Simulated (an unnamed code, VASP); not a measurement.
# CoO in VASP and in the unnamed code

```
Co O
1.0
    -1.50800    1.50800    2.10725
     1.50800   -1.50800    2.10725
     1.50800    1.50800   -2.10725
Co O
1 1
Direct
  0.00000 0.00000 0.00000
  0.50000 0.50000 0.00000
```

Alike in both runs: task single point; functional PBE; k mesh 10 × 10 × 10; occupations fermi-dirac, width 0.05 eV; collinear spin; fixed moment 3 μB.

|  | VASP | unnamed code |
| --- | --- | --- |
| version | VASP 6.6.1 | unnamed code |
| potentials or method | VASP PAW PBE potentials, release 64 (Co, O) | unnamed-code PAW |
| plane-wave cutoff (eV) | 520 | 420 |
| valence electrons in the cell | 15 | 23 |

VASP gave:

```
pressure (GPa)                                                : 0.4
traceless stress, the component that is largest in VASP (GPa) : 0.42
net moment per atom (μB)                                      : 1.50
size of the moment on the site where the two differ most (μB) : 2.62
```

Task: Estimate the unnamed code's values.

Result: Pressure (GPa): 0.8; traceless stress, the component that is largest in VASP (GPa): 0.38; net moment per atom (μB): 1.50; size of the moment on the site where the two differ most (μB): 2.53.

Site moments also hang on the region over which each program counts them. With one functional, cell and mesh, what is left measures potentials, basis and numerics. VASP's potentials hold 15 valence electrons a cell and the unnamed code's 23, so a difference there can come from the potentials and not from the codes.

How long it took:

- unnamed code: 3.4 s of wall time on 2 threads of an Arm Neoverse V1, started by `dft run input.yaml --threads 2 --pin off --max-ram 5632MiB --backend cpu --events-out ev --progress --plain --runs-dir out`.

Each run was timed once on a host shared with other jobs, which can slow it. A time includes anything else that the run computed. The unnamed code was a development build.
